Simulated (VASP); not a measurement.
# HC18F: single point with PBE+D3(BJ)

HC18F, a slab with vacuum:

```xyz
20
Lattice="7.3980 0.0000 0.0000 -3.6990 6.4069 0.0000 0.0000 0.0000 11.0000" Properties=species:S:1:pos:R:3 pbc="T T T"
C     0.1121   -0.0006    0.9428
C     1.3362    0.7062    0.9421
C    -1.1148    2.1213    0.9426
C     0.1119    2.8277    0.9428
C    -2.3628    4.2571    0.9413
C    -1.1157    4.9782    0.9401
C     2.5842   -0.0142    0.9396
C     3.8106    0.6945    0.9403
C     1.3365    2.1214    0.9426
C     2.5852    2.8418    0.9426
C     0.1099    4.2691    0.9431
C     1.3370    4.9774    0.9486
C     5.0357   -0.0112    0.9430
C     6.2846    0.7074    0.9431
C     3.8113    2.1352    0.9416
C     5.0353    2.8419    0.9422
C     2.5868    4.2556    0.9441
C     3.8117    4.9647    0.9426
F     0.8801    5.1328    4.0638
H     0.9780    5.0747    3.1311
```

```
Program             : VASP 6.6.1
Task                : single point
Functional          : PBE
Dispersion          : D3(BJ)
Potentials or basis : VASP PAW PBE potentials, release 64 (C_h, F_h, H_h)
Cutoff              : 1010 eV
k mesh              : 2 × 2 × 1
Occupations         : gaussian, width 0.02 eV
Spin                : no spin polarisation
```

The largest force is 0.027 eV/Å, the band gap on the k mesh is 0.20 eV and the dispersion energy per atom is -0.085 eV.

Forces on the atoms (eV/Å):
```
C    0.005 -0.019  0.000
C    0.014 -0.010  0.000
C   -0.015  0.004 -0.001
C    0.001  0.018  0.000
C    0.014  0.014  0.001
C   -0.014 -0.004  0.002
C   -0.013  0.003  0.002
C    0.001  0.012 -0.001
C    0.015  0.014  0.000
C   -0.021 -0.004 -0.001
C    0.008 -0.011  0.005
C    0.008 -0.015 -0.015
C    0.008  0.008  0.006
C   -0.017  0.001 -0.001
C    0.001 -0.020 -0.001
C    0.016 -0.010  0.000
C   -0.019  0.003  0.003
C    0.005  0.017  0.000
F    0.006 -0.003 -0.025
H   -0.002  0.002  0.026
```

Levels at points of the mesh, in eV from the valence-band top:
```csv
k point,band 37,band 38,band 39,band 40,band 41,band 42,band 43,band 44
"(0.00, 0.00, 0.00)",-2.95,-2.95,-0.04,0.00,0.20,0.23,3.45,4.80
"(0.50, 0.00, 0.00)",-2.57,-2.53,-2.51,-2.25,1.77,2.54,2.59,2.65
"(0.00, 0.50, 0.00)",-2.57,-2.53,-2.51,-2.25,1.77,2.54,2.60,2.64
"(0.50, 0.50, 0.00)",-2.56,-2.53,-2.50,-2.25,1.78,2.57,2.59,2.62
```

It took 11 min on 1 thread of Intel(R) Xeon(R) 6975P-C (Granite Rapids), on a shared host, peak memory 1.4 GiB.

Caveat: the k points lie up to 0.49 Å⁻¹ apart; there is no dipole correction, which matters where the two faces differ.
